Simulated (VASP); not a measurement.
Input of a VASP 6.6.1 run:

The input INCAR:

```
SYSTEM = Ru
PREC     = Accurate       ! precision mode
ENCUT    = 500            ! plane-wave cutoff, eV
EDIFF    = 1E-6           ! SCF threshold, eV
ISMEAR   = -1             ! smearing method
SIGMA    = 0.1            ! smearing width, eV
LREAL    = .FALSE.        ! projectors in reciprocal space
LASPH    = .TRUE.         ! aspherical terms in the spheres
NELM     = 120            ! most SCF steps
ALGO     = Normal         ! electronic algorithm
ISIF     = 2              ! what is computed and relaxed
LWAVE    = .FALSE.        ! write WAVECAR
LCHARG   = .FALSE.        ! write CHGCAR
GGA      = RP             ! functional
NBANDS   = 13             ! bands
GGA_COMPAT= .FALSE.
```

File KPOINTS:

```
regular mesh
0
G
  15 15 15
  0 0 0
```

POSCAR

```
Ru
1.0
    2.2540683885      0.0000000000      0.0000000000
    0.0000000000      2.2540683885      0.0000000000
    0.0000000000      0.0000000000      2.2540683885
Ru
1
Direct
    0.0000000000      0.0000000000      0.0000000000
```

Potentials or basis: VASP PAW PBE potentials, release 64 (Ru_pv).

Run with:

```bash
$ cat potpaw_PBE.64/Ru_pv/POTCAR > POTCAR
$ mpirun -np 1 vasp_std > vasp.out
```

Predict the pressure.

159.3 GPa.

What does it give for the band gap on the k mesh?

Zero (bands 7 and 8 overlap by 7.33 eV).

Caveat: the cell stands under pressure; an empty level that is flat over the whole mesh can mark a ghost state of the potentials, or a narrow d or f band; the PAW data sets were made with another functional, which shifts forces and pressure a little.

Timing: the RPBE single point behind this needed 4.8 s on one MPI rank of Intel Xeon 8481C. The machine was shared, so the time is rough.
